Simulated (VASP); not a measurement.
# C in VASP: single point with PBEsol+D3(BJ)

Aim: the single point of C with PBEsol+D3(BJ).

All numbers are computed with VASP 6.6.1; they aren't measurements. Logs are shortened: lines on timing, memory, paths and dates and some standing lists are left out, and cuts for length are marked.

## (1) The cell of the first run

The cell holds a slab with vacuum, 8 atoms: a = 4.917 Å, b = 4.917 Å, c = 23.680 Å, α = 90.00°, β = 90.00°, γ = 120.00°.

## (2) Single point, PBEsol+D3(BJ)

Contents of INCAR:

```
SYSTEM = C
PREC = Accurate
ENCUT = 520
EDIFF = 1E-6
ISMEAR = 0
SIGMA = 0.04
LREAL = .False.
LASPH = .True.
NELM = 120
ALGO = Normal
ISIF = 2
LWAVE = .False.
LCHARG = .False.
LDIPOL = .True.
IDIPOL = 3
DIPOL = 0.5 0.5 0.669
GGA = PS
IVDW = 12
NBANDS = 26
GGA_COMPAT = .False.
NELMDL = -8
```

Contents of KPOINTS:

```
Automatic mesh
0
Gamma
  12 12 1
  0 0 0
```

Contents of POSCAR:

```
C
1.0
    4.9167405030      0.0000000000      0.0000000000
   -2.4583702515      4.2580221794      0.0000000000
    0.0000000000      0.0000000000     23.6795328975
C
8
Direct
    0.8341537323      0.3348462142      0.6680499269
    0.8340258152      0.8325129343      0.6680499269
    0.3333333333      0.3333333333      0.6728240406
    0.3318204525      0.8326408515      0.6680499269
    0.0015128808      0.1674870657      0.6680499269
    0.0000000000      0.6666666667      0.6728240406
    0.4991796010      0.1673591485      0.6680499269
    0.4993075181      0.6651537858      0.6680499269
```

Potentials or basis: VASP PAW PBE potentials, release 64 (C).

On the command line:

```console
$ cat potpaw_PBE.64/C/POTCAR > POTCAR
$ mpirun -np 1 vasp_std > vasp.out
```

OUTCAR:

```text
SYSTEM = C
   PREC = Accurate
   ENCUT = 520
   EDIFF = 1E-6
   ISMEAR = 0
   LREAL = .False.
   LASPH = .True.
   NELM = 120
   ISIF = 2
   GGA = PS
   IVDW = 12
   NELMDL = -8
 IVDW          = 12

 ion  position               nearest neighbor table
   1  0.834  0.335  0.668-   6 1.42   5 1.43   7 1.43
   2  0.834  0.833  0.668-   6 1.42   8 1.43   5 1.43
   3  0.333  0.333  0.673-   8 1.42   7 1.42   5 1.42
   4  0.332  0.833  0.668-   6 1.42   7 1.43   8 1.43
   5  0.002  0.167  0.668-   3 1.42   1 1.43   2 1.43
   6  0.000  0.667  0.673-   2 1.42   1 1.42   4 1.42
   7  0.499  0.167  0.668-   3 1.42   4 1.43   1 1.43
   8  0.499  0.665  0.668-   3 1.42   2 1.43   4 1.43

  LATTYP: Found a hexagonal cell.
 ALAT       =     4.9167405030
 C/A-ratio  =     4.8161038564

  Lattice vectors:

 A1 = (   4.9167405030,   0.0000000000,   0.0000000000)
 A2 = (  -2.4583702515,   4.2580221794,   0.0000000000)
 A3 = (   0.0000000000,   0.0000000000,  23.6795328975)

Analysis of symmetry for initial positions (statically):
=====================================================================
 Subroutine PRICEL returns:
 Original cell was already a primitive cell.

 Routine SETGRP: Setting up the symmetry group for a
 hexagonal supercell.

 Subroutine GETGRP returns: Found  6 space group operations
 (whereof  2 operations were pure point group operations)
 out of a pool of 24 trial point group operations.

The static configuration has the point symmetry C_1h.
 The point group associated with its full space group is C_3v.

Analysis of symmetry for dynamics (positions and initial velocities):
=====================================================================
 Subroutine PRICEL returns:
 Original cell was already a primitive cell.

 Routine SETGRP: Setting up the symmetry group for a
 hexagonal supercell.

 Subroutine GETGRP returns: Found  6 space group operations
 (whereof  2 operations were pure point group operations)
 out of a pool of 24 trial point group operations.

The dynamic configuration has the point symmetry C_1h.
 The point group associated with its full space group is C_3v.

 Subroutine INISYM returns: Found  6 space group operations
 (whereof  2 operations are pure point group operations),
 and found     1 'primitive' translations

----------------------------------------------------------------------------------------

                                     Primitive cell

  volume of cell :     495.7450

  direct lattice vectors                    reciprocal lattice vectors
     4.916740503  0.000000000  0.000000000     0.203386776  0.117425410  0.000000000
    -2.458370251  4.258022179  0.000000000     0.000000000  0.234850820  0.000000000
     0.000000000  0.000000000 23.679532897     0.000000000  0.000000000  0.042230563

  length of vectors
     4.916740503  4.916740503 23.679532897     0.234850820  0.234850820  0.042230563

  position of ions in fractional coordinates (direct lattice)
     0.834153732  0.334846214  0.668049927
     0.834025815  0.832512934  0.668049927
     0.333333333  0.333333333  0.672824041
     0.331820452  0.832640852  0.668049927
     0.001512881  0.167487066  0.668049927
     0.000000000  0.666666667  0.672824041
     0.499179601  0.167359148  0.668049927
     0.499307518  0.665153786  0.668049927

  ion indices of the primitive-cell ions
   primitive index   ion index
                 1           1
                 2           2
                 3           3
                 4           4
                 5           5
                 6           6
                 7           7
                 8           8

----------------------------------------------------------------------------------------

 KPOINTS: Automatic mesh

Automatic generation of k-mesh.
 Grid dimensions read from file:
 generate k-points for:   12   12    1

 Generating k-lattice:

  Cartesian coordinates                     Fractional coordinates (reciprocal lattice)
     0.016948898  0.009785451  0.000000000     0.083333333  0.000000000  0.000000000
     0.000000000  0.019570902  0.000000000     0.000000000  0.083333333  0.000000000
     0.000000000  0.000000000  0.042230563     0.000000000  0.000000000  1.000000000

  Length of vectors
     0.019570902  0.019570902  0.042230563

  Shift w.r.t. Gamma in fractional coordinates (k-lattice)
     0.000000000  0.000000000  0.000000000

 Subroutine IBZKPT returns following result:
 ===========================================

 Found     19 irreducible k-points:

 Following reciprocal coordinates:
            Coordinates               Weight
  0.000000  0.000000  0.000000      1.000000
  0.083333 -0.000000  0.000000      6.000000
  0.166667 -0.000000  0.000000      6.000000
  0.250000  0.000000  0.000000      6.000000
  0.333333 -0.000000  0.000000      6.000000
  0.416667  0.000000  0.000000      6.000000
[... 11 lines left out ...]
  0.333333  0.250000  0.000000     12.000000
  0.333333  0.333333  0.000000      2.000000
   k-points           NKPTS =     19   k-points in BZ     NKDIM =     19   number of bands    NBANDS=     26
   number of dos      NEDOS =    301   number of ions     NIONS =      8
   total plane-waves  NPLWV = 288000
   dimension x,y,z NGX =    40 NGY =   40 NGZ =  180
   dimension x,y,z NGXF=    80 NGYF=   80 NGZF=  360
   ions per type =               8
   NGX,Y,Z   is equivalent  to a cutoff of  13.52, 13.52, 12.64 a.u.
   NGXF,Y,Z  is equivalent  to a cutoff of  27.05, 27.05, 25.27 a.u.
 SYSTEM =  C
   PREC   = accura    normal or accurate (medium, high low for compatibility)
   ISTART =      0    job   : 0-new  1-cont  2-samecut
   ICHARG =      2    charge: 1-file 2-atom 10-const
   ISPIN  =      1    spin polarized calculation?
   LNONCOLLINEAR =      F non collinear calculations
   LSORBIT =      F    spin-orbit coupling
   LASPH  =      T    aspherical Exc in radial PAW
   ENCUT  =  520.0 eV  38.22 Ry    6.18 a.u.   9.14  9.14 44.03*2*pi/ulx,y,z
   NELM   =    120;   NELMIN=  2; NELMDL= -8     # of ELM steps
   EDIFF  = 0.1E-05   stopping-criterion for ELM
   LREAL  =      F    real-space projection
   EDIFFG = 0.1E-04   stopping-criterion for IOM
   NSW    =      0    number of steps for IOM
   IBRION =     -1    ionic relax: 0-MD 1-quasi-New 2-CG
   NFREE  =      0    steps in history (QN), initial steepest desc. (CG)
   ISIF   =      2    stress and relaxation
   ISYM   =      2    0-nonsym 1-usesym 2-fastsym
   POTIM  = 0.5000    time-step for ionic-motion
   TEBEG  =    0.0;   TEEND  =   0.0 temperature during run
   PSTRESS=    0.0 pullay stress
   NELECT =      32.0000    total number of electrons
   NUPDOWN=      -1.0000    fix difference up-down
   EMIN   =  10.00;   EMAX   =-10.00  energy-range for DOS
   EFERMI =   0.00;   METHOD = LEGACY
   ISMEAR =     0;   SIGMA  =   0.04  broadening in eV -4-tet -1-fermi 0-gaus
   EFERMI_NEDOS =   21; number of points for ismear=-14 and -15
   IALGO  =     38    algorithm
   IMIX   =      4    mixing-type and parameters
     AMIX     =   0.40;   BMIX     =  1.00
     AMIX_MAG =   1.60;   BMIX_MAG =  1.00
  volume/ion in A,a.u.               =      61.97       418.18
  Fermi-wavevector in a.u.,A,eV,Ry     =   0.656708  1.240997  5.867715  0.431265
  Thomas-Fermi vector in A             =   1.727985
   LORBIT       =      0    0 simple, 1 ext, 2 COOP (PROOUT), +10 PAW based schemes
   GGA     = PS    functional components
   LHFCALC =     F    Hartree Fock is set to
   AEXX    =    0.0000 exact exchange contribution
   IVDW    =    12    specifies the selected vdW correction
   LEPSILON=     F    determine dielectric tensor
   LRPA    =     F    only Hartree local field effects (RPA)
 non-spin polarized calculation
 Gauss-broadening in eV      SIGMA  =   0.04
  energy-cutoff  :      520.00
  volume of cell :      495.74
 maximum number of plane-waves:     13402
 NGX is ok and might be reduce to    40

 dipolmoment           0.000000      0.000000      0.000014 electrons x Angstroem

 number of electron      32.0000001 magnetization

 dipolmoment           0.000000      0.000000     -0.000024 electrons x Angstroem

 Free energy of the ion-electron system (eV)
  ---------------------------------------------------
  ext. energy  EPLUGINS =         0.00000000
  ---------------------------------------------------
  free energy    TOTEN  =       -76.95886028 eV

  energy without entropy =      -76.95823340  energy(sigma->0) =      -76.95854684

 E-fermi :  -3.0376     XC(G=0):  -1.8341

 val. band max:       -3.0376246220   @ k =   0.3333   0.3333   0.0000
 cond. band min:      -3.0376245867   @ k =   0.3333   0.3333   0.0000
 fundamental gap:      0.0000000353
 Fermi energy:        -3.0376246043

 k-point     1 :       0.0000    0.0000    0.0000
  band No.  band energies     occupation
      1     -22.5706      2.00000
      2     -17.3307      2.00000
      3     -17.2091      2.00000
      4     -17.2091      2.00000
      5     -16.3165      2.00000
      6     -16.3165      2.00000
[... 18 lines left out ...]
     25       3.4506      0.00000
     26       3.8821      0.00000

 k-point     2 :       0.0833   -0.0000    0.0000
  band No.  band energies     occupation
      1     -22.5293      2.00000
      2     -17.7896      2.00000
      3     -17.4275      2.00000
      4     -17.3710      2.00000
      5     -16.0861      2.00000
      6     -16.0673      2.00000
[... 18 lines left out ...]
     25       3.5074      0.00000
[... 463 lines left out ...]
     25       3.9094      0.00000
     26       4.0821      0.00000

 k-point    19 :       0.3333    0.3333    0.0000
  band No.  band energies     occupation
      1     -20.6420      2.00000
      2     -20.6420      2.00000
      3     -20.5421      2.00000
      4     -15.5676      2.00000
      5     -15.5676      2.00000
      6     -13.6634      2.00000
[... 18 lines left out ...]
     25       3.8418      0.00000
     26       3.8418      0.00000

------------------------ aborting loop because EDIFF is reached ----------------------------------------

 vacuum level on the upper side and lower side of the slab       (xc-potential included)        -0.006        -0.006

 Edisp (eV)   -0.39310

 E8    (eV) :    -0.2023

  FORCE on cell =-STRESS in cart. coord.  units (eV):
  Direction    XX          YY          ZZ          XY          YZ          ZX
  --------------------------------------------------------------------------------------
  -------------------------------------------------------------------------------------
  Total       0.13417     0.13417    -0.37193     0.00000     0.00000     0.00000
  in kB       0.43360     0.43360    -1.20204     0.00000     0.00000     0.00000
  external pressure =       -0.11 kB  Pullay stress =        0.00 kB

 VOLUME and BASIS-vectors are now :
 -----------------------------------------------------------------------------
  energy-cutoff  :      520.00
  volume of cell :      495.74
      direct lattice vectors                 reciprocal lattice vectors
     4.916740503  0.000000000  0.000000000     0.203386776  0.117425410  0.000000000
    -2.458370251  4.258022179  0.000000000     0.000000000  0.234850820  0.000000000
     0.000000000  0.000000000 23.679532897     0.000000000  0.000000000  0.042230563

 POSITION                                       TOTAL-FORCE (eV/Angst)
 -----------------------------------------------------------------------------------
      3.27814      1.42578     15.81911        -0.026741     -0.434052      0.485722
      2.05406      3.54486     15.81911        -0.362530      0.240185      0.485722
      0.81946      1.41934     15.93216         0.000000      0.000000     -1.457165
     -0.41546      3.54540     15.81911         0.389271      0.193868      0.485722
     -0.40431      0.71316     15.81911        -0.362530     -0.240185      0.485722
     -1.63891      2.83868     15.93216         0.000000     -0.000000     -1.457165
      2.04291      0.71262     15.81911         0.389271     -0.193868      0.485722
      0.81977      2.83224     15.81911        -0.026741      0.434052      0.485722
 -----------------------------------------------------------------------------------
    total drift:                               -0.000047     -0.000006      0.000054

  FREE ENERGIE OF THE ION-ELECTRON SYSTEM (eV)
  ---------------------------------------------------
  free  energy   TOTEN  =       -77.3519604138 eV

  energy  without entropy=      -77.3513335365  energy(sigma->0) =      -77.35164698

 vacuum level on the upper side and lower side of the slab         1.272         1.272
```

It took 9.9 min on 1 thread of Intel Xeon 8259CL, shared host; peak memory 0.69 GiB.

Results:

```yaml
Free_energy: -77.3520 eV
Largest_force: 1.457 eV/Å
Band_gap_on_the_k_mesh: zero (filled and empty bands touch)
Dispersion_energy_per_atom: -0.049 eV
```

Forces in eV/Å, atoms in the order of the input:
```
C   -0.027 -0.434  0.486
C   -0.363  0.240  0.486
C    0.000  0.000 -1.457
C    0.389  0.194  0.486
C   -0.363 -0.240  0.486
C    0.000  0.000 -1.457
C    0.389 -0.194  0.486
C   -0.027  0.434  0.486
```

Caveat: the PAW data sets were made with another functional, which shifts forces and pressure a little.
